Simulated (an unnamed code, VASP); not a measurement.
CuAu in VASP and in the unnamed code

```
Cu Au
1.0
     2.71600    0.00000    0.00000
     0.00000    2.71600    0.00000
     0.00000    0.00000    3.72505
Cu Au
1 1
Cartesian
  1.3580 1.3580 1.8625
  0.0000 0.0000 0.0000
```

Change from the starting cell: strain -0.030 along x and y, +0.015 along z, atoms carried along.

Alike in both runs: task single point; functional PBEsol; k mesh 18 × 18 × 14; occupations gaussian, width 0.15 eV; no spin polarisation.

```csv
,VASP,unnamed code
version,VASP 6.6.1,unnamed code
potentials or method,"VASP PAW PBE potentials, release 64 (Cu, Au)","scalar-relativistic, plane waves, PAW"
plane-wave cutoff (eV),520,420
valence electrons in the cell,22,38
```

|  | VASP | unnamed code | unnamed code less VASP |
| --- | --- | --- | --- |
| gap on the k mesh at the Fermi level (eV) | none | none | - |
| pressure (GPa) | 7.0 | 6.9 | -0.14 |
| traceless stress, the component that is largest in VASP (GPa) | -2.49 | -2.58 | -0.090 |

VASP's potentials were made for PBE, not for PBEsol. A gap of «none» marks a metal or a gap that the smearing closes. VASP's potentials hold 22 valence electrons a cell and the unnamed code's 38, so a difference there can come from the potentials and not from the codes.

Spin-orbit coupling is off throughout.

Run times:

- unnamed code: 15 s of wall time on 1 thread of an Arm Neoverse V2, started by `dft run input.yaml --threads 1 --pin off --max-ram 2560MiB --backend cpu --events-out ev --progress --plain --runs-dir out`.

Each time is that of a single run on a host shared with other jobs, which can slow it. A run may also have computed things that aren't shown. The unnamed code was a development build. These times show the scale of the cost.
